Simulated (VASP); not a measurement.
# Ca (Fm-3m) in VASP: single point with r2SCAN

Aim: the single point of Ca with r2SCAN.

Everything below comes from runs of VASP 6.6.1. Logs are shortened: lines on timing, memory, paths and dates and some standing lists are left out, and cuts for length are marked.

### Step 1. The cell of the first run

It takes space group Fm-3m (No. 225, cubic). The conventional cell has a = 5.455 Å, b = 5.455 Å, c = 5.455 Å, α = 90.00°, β = 90.00°, γ = 90.00°. Ca (site symmetry m-3m) has 12 Ca at 3.86 Å within 5.1 Å.

### Step 2. Single point, r2SCAN

Contents of POSCAR:

```
Ca
1.0
    0.0000000000      2.7274246340      2.7274246340
    2.7274246340      0.0000000000      2.7274246340
    2.7274246340      2.7274246340      0.0000000000
Ca
1
Direct
    0.0000000000      0.0000000000      0.0000000000
```

Contents of INCAR.step1:

```
SYSTEM = Ca
PREC     = Accurate       ! precision mode
ENCUT    = 550            ! plane-wave cutoff, eV
ISMEAR   = 0              ! smearing method
SIGMA    = 0.1            ! smearing width, eV
LREAL    = .False.        ! projectors in reciprocal space
LASPH    = .True.         ! aspherical terms in the spheres
NELM     = 120            ! most SCF steps
NBANDS   = 11             ! bands
GGA      = PE             ! functional
ALGO     = Normal         ! electronic algorithm
EDIFF    = 1E-5           ! SCF threshold, eV
LWAVE    = .True.         ! write WAVECAR
LCHARG   = .False.        ! write CHGCAR
GGA_COMPAT= .False.
```

Contents of INCAR.step2:

```
SYSTEM = Ca
PREC     = Accurate       ! precision mode
ENCUT    = 550            ! plane-wave cutoff, eV
EDIFF    = 1E-6           ! SCF threshold, eV
ISMEAR   = 0              ! smearing method
SIGMA    = 0.1            ! smearing width, eV
LREAL    = .False.        ! projectors in reciprocal space
LASPH    = .True.         ! aspherical terms in the spheres
NELM     = 120            ! most SCF steps
ALGO     = Normal         ! electronic algorithm
ISIF     = 2              ! what is computed and relaxed
LWAVE    = .False.        ! write WAVECAR
LCHARG   = .False.        ! write CHGCAR
METAGGA  = R2SCAN         ! meta-GGA
LMIXTAU  = .True.       
NBANDS   = 11             ! bands
ISTART   = 1            
GGA_COMPAT= .False.
```

Contents of KPOINTS:

```
Automatic mesh
0
Gamma
  14 14 14
  0 0 0
```

Potentials or basis: VASP PAW PBE potentials, release 64 (Ca_sv).

Command:

```sh
cat potpaw_PBE.64/Ca_sv/POTCAR > POTCAR
cp INCAR.step1 INCAR
mpirun -np 1 vasp_std > vasp.out
cp INCAR.step2 INCAR
mpirun -np 1 vasp_std > vasp.out
```

OUTCAR:

```text
SYSTEM = Ca
   PREC = Accurate
   ENCUT = 550
   EDIFF = 1E-6
   ISMEAR = 0
   LREAL = .False.
   LASPH = .True.
   NELM = 120
   ISIF = 2
   METAGGA = R2SCAN
   ISTART = 1

 ion  position               nearest neighbor table
   1  0.000  0.000  0.000-

  LATTYP: Found a face centered cubic cell.
 ALAT       =     5.4548492680

  Lattice vectors:

 A1 = (   0.0000000000,   2.7274246340,   2.7274246340)
 A2 = (   2.7274246340,   0.0000000000,   2.7274246340)
 A3 = (   2.7274246340,   2.7274246340,   0.0000000000)

Analysis of symmetry for initial positions (statically):
=====================================================================
 Subroutine PRICEL returns:
 Original cell was already a primitive cell.

 Routine SETGRP: Setting up the symmetry group for a
 face centered cubic supercell.

 Subroutine GETGRP returns: Found 48 space group operations
 (whereof 48 operations were pure point group operations)
 out of a pool of 48 trial point group operations.

The static configuration has the point symmetry O_h .

Analysis of symmetry for dynamics (positions and initial velocities):
=====================================================================
 Subroutine PRICEL returns:
 Original cell was already a primitive cell.

 Routine SETGRP: Setting up the symmetry group for a
 face centered cubic supercell.

 Subroutine GETGRP returns: Found 48 space group operations
 (whereof 48 operations were pure point group operations)
 out of a pool of 48 trial point group operations.

The dynamic configuration has the point symmetry O_h .

 Subroutine INISYM returns: Found 48 space group operations
 (whereof 48 operations are pure point group operations),
 and found     1 'primitive' translations

----------------------------------------------------------------------------------------

                                     Primitive cell

  volume of cell :      40.5778

  direct lattice vectors                    reciprocal lattice vectors
     0.000000000  2.727424634  2.727424634    -0.183323122  0.183323122  0.183323122
     2.727424634  0.000000000  2.727424634     0.183323122 -0.183323122  0.183323122
     2.727424634  2.727424634  0.000000000     0.183323122  0.183323122 -0.183323122

  length of vectors
     3.857160908  3.857160908  3.857160908     0.317524962  0.317524962  0.317524962

  position of ions in fractional coordinates (direct lattice)
     0.000000000  0.000000000  0.000000000

  ion indices of the primitive-cell ions
   primitive index   ion index
                 1           1

[... 81 lines left out ...]
   PSTRESS=    0.0 pullay stress
   NELECT =      10.0000    total number of electrons
   NUPDOWN=      -1.0000    fix difference up-down
   EMIN   =  10.00;   EMAX   =-10.00  energy-range for DOS
   EFERMI =   0.00;   METHOD = LEGACY
   ISMEAR =     0;   SIGMA  =   0.10  broadening in eV -4-tet -1-fermi 0-gaus
   EFERMI_NEDOS =   21; number of points for ismear=-14 and -15
   IALGO  =     38    algorithm
   IMIX   =      4    mixing-type and parameters
     AMIX     =   0.40;   BMIX     =  1.00
     AMIX_MAG =   1.60;   BMIX_MAG =  1.00
  volume/ion in A,a.u.               =      40.58       273.83
  Fermi-wavevector in a.u.,A,eV,Ry     =   1.026389  1.939594 14.333395  1.053475
  Thomas-Fermi vector in A             =   2.160279
   LORBIT       =      0    0 simple, 1 ext, 2 COOP (PROOUT), +10 PAW based schemes
   METAGGA = R2SCAN    functional components
   LHFCALC =     F    Hartree Fock is set to
   AEXX    =    0.0000 exact exchange contribution
   IVDW    =     0    specifies the selected vdW correction
   LEPSILON=     F    determine dielectric tensor
   LRPA    =     F    only Hartree local field effects (RPA)
 non-spin polarized calculation
 Gauss-broadening in eV      SIGMA  =   0.10
  energy-cutoff  :      550.00
  volume of cell :       40.58
 maximum number of plane-waves:      1243
 NGX is ok and might be reduce to    30

 number of electron      10.0000002 magnetization

 Free energy of the ion-electron system (eV)
  ---------------------------------------------------
  ext. energy  EPLUGINS =         0.00000000
  ---------------------------------------------------
  free energy    TOTEN  =        -7.02447867 eV

  energy without entropy =       -7.01788765  energy(sigma->0) =       -7.02118316

 E-fermi :   2.1436     XC(G=0):  -8.3502

 val. band max:        2.1404430127   @ k =  -0.3571   0.4286   0.0714
 cond. band min:       2.1744421163   @ k =  -0.3571   0.3571   0.0000
 fundamental gap:      0.0339991036
 Fermi energy:         2.1435620822

 k-point     1 :       0.0000    0.0000    0.0000
  band No.  band energies     occupation
      1     -41.5269      2.00000
      2     -21.5498      2.00000
      3     -21.5498      2.00000
      4     -21.5498      2.00000
      5      -2.2034      2.00000
      6       4.9179      0.00000
      7       4.9179      0.00000
      8       4.9179      0.00000
      9       6.0974      0.00000
     10       6.0974      0.00000
     11      11.9261      0.00000
[... 309 lines left out ...]
 k-point    24 :       0.2857    0.1429    0.0000
  band No.  band energies     occupation
      1     -41.5166      2.00000
      2     -21.6341      2.00000
      3     -21.5727      2.00000
      4     -21.5709      2.00000
      5      -0.8789      2.00000
      6       3.7843      0.00000
      7       4.8421      0.00000
      8       5.2478      0.00000
      9       5.7264      0.00000
     10       6.4247      0.00000
     11      10.7213      0.00000

 [... further k-points ...]

------------------------ aborting loop because EDIFF is reached ----------------------------------------

  FORCE on cell =-STRESS in cart. coord.  units (eV):
  Direction    XX          YY          ZZ          XY          YZ          ZX
  --------------------------------------------------------------------------------------
  -------------------------------------------------------------------------------------
  Total        0.3266284      0.3266284      0.3266284     -0.0000000      0.0000000     -0.0000000
  in kB       12.8966290     12.8966290     12.8966290     -0.0000000      0.0000000     -0.0000000
  external PRESSURE =      12.8966290 kB  Pullay stress =       0.0000000 kB

 VOLUME and BASIS-vectors are now :
 -----------------------------------------------------------------------------
  energy-cutoff  :      550.00
  volume of cell :       40.58
      direct lattice vectors                 reciprocal lattice vectors
     0.000000000  2.727424634  2.727424634    -0.183323122  0.183323122  0.183323122
     2.727424634  0.000000000  2.727424634     0.183323122 -0.183323122  0.183323122
     2.727424634  2.727424634  0.000000000     0.183323122  0.183323122 -0.183323122

 POSITION                                       TOTAL-FORCE (eV/Angst)
 -----------------------------------------------------------------------------------
      0.00000      0.00000      0.00000        -0.000000      0.000000      0.000000
 -----------------------------------------------------------------------------------
    total drift:                               -0.000000     -0.000000      0.000000

  FREE ENERGIE OF THE ION-ELECTRON SYSTEM (eV)
  ---------------------------------------------------
  free  energy   TOTEN  =        -7.0244786740 eV

  energy  without entropy=       -7.0178876466  energy(sigma->0) =       -7.02118316
```

Wall time 3.1 min (1 thread of Intel Xeon 8481C, shared host); peak memory 0.2 GiB.

Results:

```yaml
Free_energy: -7.0245 eV
Pressure: 1.3 GPa
Band_gap_on_the_k_mesh: zero (bands 5 and 6 overlap by 0.43 eV)
```

Caveat: the PAW data sets were made with another functional, which shifts forces and pressure a little.

The gap in the log of VASP goes by the Fermi energy; the results here count the filled bands.